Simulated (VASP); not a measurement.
# I (Pm-3m) in VASP: further runs

Runs on I. Level: PBE. Tasks: relaxation of cell and atoms, single point.

Program: VASP 6.6.1. These are calculated values, not measurements. Logs are shortened: lines on timing, memory, paths and dates and some standing lists are left out, and cuts for length are marked.

## (1) The cell of the first run

The structure is cubic, space group Pm-3m (No. 221). Conventional cell: a = 2.781 Å, b = 2.781 Å, c = 2.781 Å, α = 90.00°, β = 90.00°, γ = 90.00°. I (site symmetry m-3m) has 6 I at 2.78 Å within 3.7 Å.

## (2) Relaxation of cell and atoms, PBE, target pressure 47 GPa, at which the enthalpy is minimised

INCAR reads:

```
SYSTEM = I
PREC = Accurate ; ENCUT = 500
EDIFF = 1E-7 ; ISMEAR = -1
SIGMA = 0.1 ; LREAL = .False.
LASPH = .True. ; NELM = 120
ALGO = Normal ; ISIF = 3
LWAVE = .False. ; LCHARG = .False.
GGA = PE ; IBRION = 2
NSW = 60 ; EDIFFG = -0.005
PSTRESS = 470.0 ; GGA_COMPAT = .False.
NELMIN = 4
```

KPOINTS reads:

```
regular mesh
0
Gamma
  14 14 14
  0 0 0
```

POSCAR reads:

```
I
1.0
    2.7806998733      0.0000000000      0.0000000000
    0.0000000000      2.7806998733      0.0000000000
    0.0000000000      0.0000000000      2.7806998733
I
1
Direct
    0.0000000000      0.0000000000      0.0000000000
```

Potentials or basis: VASP PAW PBE potentials, release 64 (I).

Run with:

```
cat potpaw_PBE.64/I/POTCAR > POTCAR
mpirun -np 1 vasp_std > vasp.out
```

OUTCAR:

```text
SYSTEM = I
   PREC = Accurate
   ENCUT = 500
   EDIFF = 1E-7
   ISMEAR = -1
   LREAL = .False.
   LASPH = .True.
   NELM = 120
   ISIF = 3
   GGA = PE
   IBRION = 2
   NSW = 60
   EDIFFG = -0.005
   PSTRESS = 470.0
   NELMIN = 4

 ion  position               nearest neighbor table
   1  0.000  0.000  0.000-

  LATTYP: Found a simple cubic cell.
 ALAT       =     2.7806998733

  Lattice vectors:

 A1 = (   2.7806998733,   0.0000000000,   0.0000000000)
 A2 = (   0.0000000000,   2.7806998733,   0.0000000000)
 A3 = (   0.0000000000,   0.0000000000,   2.7806998733)

Analysis of symmetry for initial positions (statically):
=====================================================================
 Subroutine PRICEL returns:
 Original cell was already a primitive cell.

 Routine SETGRP: Setting up the symmetry group for a
 simple cubic supercell.

 Subroutine GETGRP returns: Found 48 space group operations
 (whereof 48 operations were pure point group operations)
 out of a pool of 48 trial point group operations.

The static configuration has the point symmetry O_h .

Analysis of symmetry for dynamics (positions and initial velocities):
=====================================================================
 Subroutine PRICEL returns:
 Original cell was already a primitive cell.

 Routine SETGRP: Setting up the symmetry group for a
 simple cubic supercell.

 Subroutine GETGRP returns: Found 48 space group operations
 (whereof 48 operations were pure point group operations)
 out of a pool of 48 trial point group operations.

The dynamic configuration has the point symmetry O_h .

 Subroutine INISYM returns: Found 48 space group operations
 (whereof 48 operations are pure point group operations),
 and found     1 'primitive' translations

----------------------------------------------------------------------------------------

                                     Primitive cell

  volume of cell :      21.5012

  direct lattice vectors                    reciprocal lattice vectors
     2.780699873  0.000000000  0.000000000     0.359621694  0.000000000  0.000000000
     0.000000000  2.780699873  0.000000000     0.000000000  0.359621694  0.000000000
     0.000000000  0.000000000  2.780699873     0.000000000  0.000000000  0.359621694

  length of vectors
     2.780699873  2.780699873  2.780699873     0.359621694  0.359621694  0.359621694

  position of ions in fractional coordinates (direct lattice)
     0.000000000  0.000000000  0.000000000

  ion indices of the primitive-cell ions
   primitive index   ion index
                 1           1

----------------------------------------------------------------------------------------

 KPOINTS: regular mesh

Automatic generation of k-mesh.
 Grid dimensions read from file:
 generate k-points for:   14   14   14

 Generating k-lattice:

  Cartesian coordinates                     Fractional coordinates (reciprocal lattice)
     0.025687264  0.000000000  0.000000000     0.071428571  0.000000000  0.000000000
     0.000000000  0.025687264  0.000000000     0.000000000  0.071428571  0.000000000
     0.000000000  0.000000000  0.025687264     0.000000000  0.000000000  0.071428571

  Length of vectors
     0.025687264  0.025687264  0.025687264

  Shift w.r.t. Gamma in fractional coordinates (k-lattice)
     0.000000000  0.000000000  0.000000000

 Subroutine IBZKPT returns following result:
 ===========================================

 Found    120 irreducible k-points:

 Following reciprocal coordinates:
            Coordinates               Weight
  0.000000  0.000000  0.000000      1.000000
  0.071429  0.000000  0.000000      6.000000
  0.142857  0.000000  0.000000      6.000000
  0.214286  0.000000  0.000000      6.000000
  0.285714  0.000000  0.000000      6.000000
  0.357143  0.000000  0.000000      6.000000
[... 16 lines left out ...]
  0.285714  0.214286  0.000000     24.000000
  0.357143  0.214286  0.000000     24.000000
 [... further k-points ...]
   k-points           NKPTS =    120   k-points in BZ     NKDIM =    120   number of bands    NBANDS=      7
   number of dos      NEDOS =    301   number of ions     NIONS =      1
   total plane-waves  NPLWV =   8000
   dimension x,y,z NGX =    20 NGY =   20 NGZ =   20
   dimension x,y,z NGXF=    40 NGYF=   40 NGZF=   40
   ions per type =               1
   NGX,Y,Z   is equivalent  to a cutoff of  11.96, 11.96, 11.96 a.u.
   NGXF,Y,Z  is equivalent  to a cutoff of  23.91, 23.91, 23.91 a.u.
 SYSTEM =  I
   PREC   = accura    normal or accurate (medium, high low for compatibility)
   ISTART =      0    job   : 0-new  1-cont  2-samecut
   ICHARG =      2    charge: 1-file 2-atom 10-const
   ISPIN  =      1    spin polarized calculation?
   LNONCOLLINEAR =      F non collinear calculations
   LSORBIT =      F    spin-orbit coupling
   LASPH  =      T    aspherical Exc in radial PAW
   ENCUT  =  500.0 eV  36.75 Ry    6.06 a.u.   5.07  5.07  5.07*2*pi/ulx,y,z
   NELM   =    120;   NELMIN=  4; NELMDL= -5     # of ELM steps
   EDIFF  = 0.1E-06   stopping-criterion for ELM
   LREAL  =      F    real-space projection
   EDIFFG = -.5E-02   stopping-criterion for IOM
   NSW    =     60    number of steps for IOM
   IBRION =      2    ionic relax: 0-MD 1-quasi-New 2-CG
   NFREE  =      1    steps in history (QN), initial steepest desc. (CG)
   ISIF   =      3    stress and relaxation
   ISYM   =      2    0-nonsym 1-usesym 2-fastsym
   POTIM  = 0.5000    time-step for ionic-motion
   TEBEG  =    0.0;   TEEND  =   0.0 temperature during run
   PSTRESS=  470.0 pullay stress
   NELECT =       7.0000    total number of electrons
   NUPDOWN=      -1.0000    fix difference up-down
   EMIN   =  10.00;   EMAX   =-10.00  energy-range for DOS
   EFERMI =   0.00;   METHOD = LEGACY
   ISMEAR =    -1;   SIGMA  =   0.10  broadening in eV -4-tet -1-fermi 0-gaus
   EFERMI_NEDOS =   21; number of points for ismear=-14 and -15
   IALGO  =     38    algorithm
   IMIX   =      4    mixing-type and parameters
     AMIX     =   0.40;   BMIX     =  1.00
     AMIX_MAG =   1.60;   BMIX_MAG =  1.00
  volume/ion in A,a.u.               =      21.50       145.10
  Fermi-wavevector in a.u.,A,eV,Ry     =   1.126212  2.128232 17.256989  1.268353
  Thomas-Fermi vector in A             =   2.262893
   LORBIT       =      0    0 simple, 1 ext, 2 COOP (PROOUT), +10 PAW based schemes
   GGA     = PE    functional components
   LHFCALC =     F    Hartree Fock is set to
   AEXX    =    0.0000 exact exchange contribution
   IVDW    =     0    specifies the selected vdW correction
   LEPSILON=     F    determine dielectric tensor
   LRPA    =     F    only Hartree local field effects (RPA)
 conjugate gradient relaxation of ions
 non-spin polarized calculation
  energy-cutoff  :      500.00
  volume of cell :       21.50
 maximum number of plane-waves:       557
   NGX = 11   NGY = 11   NGZ = 11

--------------------------------------- Ionic step        1  -------------------------------------------

 number of electron       6.9999997 magnetization

 Free energy of the ion-electron system (eV)
  ---------------------------------------------------
  ext. energy  EPLUGINS =         0.00000000
  ---------------------------------------------------
  free energy    TOTEN  =         1.36322797 eV

  energy without entropy =        1.38226348  energy(sigma->0) =        1.37274572

------------------------ aborting loop because EDIFF is reached ----------------------------------------

  FORCE on cell =-STRESS in cart. coord.  units (eV):
  Direction    XX          YY          ZZ          XY          YZ          ZX
  --------------------------------------------------------------------------------------
  -------------------------------------------------------------------------------------
  Total        9.7502500      9.7502500      9.7502500     -0.0000000      0.0000000     -0.0000000
  in kB      726.5474477    726.5474477    726.5474477     -0.0000000      0.0000000     -0.0000000
  external PRESSURE =     256.5474477 kB  Pullay stress =     470.0000000 kB
[... 24 lines left out ...]
--------------------------------------- Ionic step        2  -------------------------------------------

 number of electron       7.0000007 magnetization

 E-fermi :   5.7730     XC(G=0):  -9.0393

 val. band max:        5.7503534313   @ k =   0.2857   0.1429   0.0714
 cond. band min:       5.7957305148   @ k =   0.5000   0.3571   0.1429
 fundamental gap:      0.0453770835
 Fermi energy:         5.7730449207

 k-point     1 :       0.0000    0.0000    0.0000
  band No.  band energies     occupation
      1      -9.0862      2.00000
      2       5.5227      1.84874
      3       5.5227      1.84874
      4       5.5227      1.84874
      5      11.4685      0.00000
      6      11.7265      0.00000
      7      11.7265      0.00000
[... 221 lines left out ...]
 k-point    24 :       0.3571    0.2143    0.0000
  band No.  band energies     occupation
      1      -7.7179      2.00000
      2       0.8770      2.00000
      3       3.5029      2.00000
      4       6.6154      0.00044
      5      12.0823      0.00000
      6      13.6070      0.00000
      7      17.1592      0.00000

 [... further k-points ...]

------------------------ aborting loop because EDIFF is reached ----------------------------------------

  FORCE on cell =-STRESS in cart. coord.  units (eV):
  Direction    XX          YY          ZZ          XY          YZ          ZX
  --------------------------------------------------------------------------------------
  -------------------------------------------------------------------------------------
  Total        1.6236593      1.6236593      1.6236593     -0.0000000      0.0000000      0.0000000
  in kB       76.3033929     76.3033929     76.3033929     -0.0000000      0.0000000      0.0000000
  external PRESSURE =    -393.6966071 kB  Pullay stress =     470.0000000 kB
[... 172 lines left out ...]
--------------------------------------- Ionic step        7  -------------------------------------------

 number of electron       6.9999996 magnetization

 Free energy of the ion-electron system (eV)
  ---------------------------------------------------
  ext. energy  EPLUGINS =         0.00000000
  ---------------------------------------------------
  free energy    TOTEN  =         0.27603661 eV

  energy without entropy =        0.29431499  energy(sigma->0) =        0.28517580

 E-fermi :  11.3286     XC(G=0): -10.6021

 val. band max:       11.3277185047   @ k =   0.3571   0.0714   0.0000
 cond. band min:      11.3350785534   @ k =   0.5000   0.5000   0.0714
 fundamental gap:      0.0073600486
 Fermi energy:        11.3286071162

 k-point     1 :       0.0000    0.0000    0.0000
  band No.  band energies     occupation
      1      -6.9636      2.00000
      2      10.7555      1.99353
      3      10.7555      1.99353
      4      10.7555      1.99353
      5      15.9435      0.00000
      6      15.9435      0.00000
      7      17.6737      0.00000
[... 221 lines left out ...]
 k-point    24 :       0.3571    0.2143    0.0000
  band No.  band energies     occupation
      1      -4.5784      2.00000
      2       3.6681      2.00000
      3       7.7649      2.00000
      4      12.7839      0.00000
      5      16.4010      0.00000
      6      18.9347      0.00000
      7      23.1151      0.00000

 [... further k-points ...]

------------------------ aborting loop because EDIFF is reached ----------------------------------------

  FORCE on cell =-STRESS in cart. coord.  units (eV):
  Direction    XX          YY          ZZ          XY          YZ          ZX
  --------------------------------------------------------------------------------------
  -------------------------------------------------------------------------------------
  Total        7.1751111      7.1751111      7.1751111      0.0000000      0.0000000      0.0000000
  in kB      470.0603398    470.0603398    470.0603398      0.0000000      0.0000000      0.0000000
  external PRESSURE =       0.0603398 kB  Pullay stress =     470.0000000 kB
[... 20 lines left out ...]
  energy  without entropy=        0.2943149886  energy(sigma->0) =        0.28517580

  enthalpy is  TOTEN    =         7.4502266375 eV   P V=        7.1741900307

 reached required accuracy - stopping structural energy minimisation
```

Wall time 56 s (1 thread of Intel Xeon (Emerald Rapids), shared host); peak memory 0.14 GiB.

What came out:

```yaml
Free_energy: 0.2760 eV
Relaxed_volume: 24.46 Å³/atom
Relaxed_cell: a = 2.903 Å, b = 2.903 Å, c = 2.903 Å, α = 90.00°, β = 90.00°, γ = 90.00°
Space_group_after_relaxing_to_0.1_Å: Pm-3m (No. 221)
Energy_change_on_relaxing_the_run_minimises_the_enthalpy: -1087.2 meV/atom
Ionic_steps: 7
Pressure_after_relaxing: 47.0 GPa
Band_gap_on_the_k_mesh: zero (an odd number of electrons rules out a gap without spin polarisation)
```

The path:
```tsv
step	energy change (eV)	largest force (eV/Å)	pressure (GPa)	volume (Å³)
1	0.0000	0.0000	72.65	21.50
2	-2.4358	0.0000	7.63	34.09
3	-1.1588	0.0000	45.12	24.71
4	-1.0843	0.0000	47.08	24.45
5	-1.1023	0.0000	46.61	24.51
6	-1.0496	0.0000	47.98	24.33
7	-1.0872	0.0000	47.01	24.46
```

Final structure:
```xyz
1
Lattice="2.9027 0.0000 0.0000 0.0000 2.9027 0.0000 0.0000 0.0000 2.9027" Properties=species:S:1:pos:R:3 pbc="T T T"
I     0.0000    0.0000    0.0000
```

Caveat: the cell is relaxed towards a set pressure, so the run minimises the enthalpy, not the energy; spin-orbit coupling is left out, which moves the levels of the heavy elements; an odd number of electrons without spin polarisation forces a metal; a magnetic or distorted state may lie lower.

(Part 1 of 2 ends here.)
